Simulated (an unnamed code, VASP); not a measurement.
One calculation of Pt, two programs

```xyz
1
Lattice="0.0000 1.9856 1.9856 1.9856 0.0000 1.9856 1.9856 1.9856 0.0000" Properties=species:S:1:pos:R:3 pbc="T T T"
Pt    0.0000    0.0000    0.0000
```

Alike in both runs: functional PBE; k mesh 19 × 19 × 19; occupations fermi-dirac, width 0.08 eV; no spin polarisation.

The unnamed code relaxed the structure, and its values are those at the end. VASP's run is a single point on that final structure, the one shown.

|  | VASP | unnamed code |
| --- | --- | --- |
| version | VASP 6.6.1 | unnamed code |
| potentials or method | VASP PAW PBE potentials, release 64 (Pt) | PAW with the unnamed code's default frozen-core files, scalar-relativistic |
| plane-wave cutoff (eV) | 500 | 420 |
| valence electrons in the cell | 10 | 18 |

VASP gave:

* pressure (GPa): -0.5

Q: Which values does the unnamed code return?

A: Pressure (GPa): 0.0.

VASP's potentials hold 10 valence electrons a cell and the unnamed code's 18, so a difference there can come from the potentials and not from the codes.

Neither program's run includes spin-orbit coupling.

Cost of the runs:

- unnamed code: 6 s of wall time on 1 thread of an Intel Xeon Platinum 8488C (Sapphire Rapids), started by `dft run input.yaml --threads 1 --pin off --max-ram 3584MiB --backend cpu --events-out ev --progress --plain --runs-dir out`.

Each run was timed once on a host shared with other jobs, which can slow it. The unnamed code's time covers its whole relaxation, of 4 steps. The unnamed code was a development build. These times show the scale of the cost.
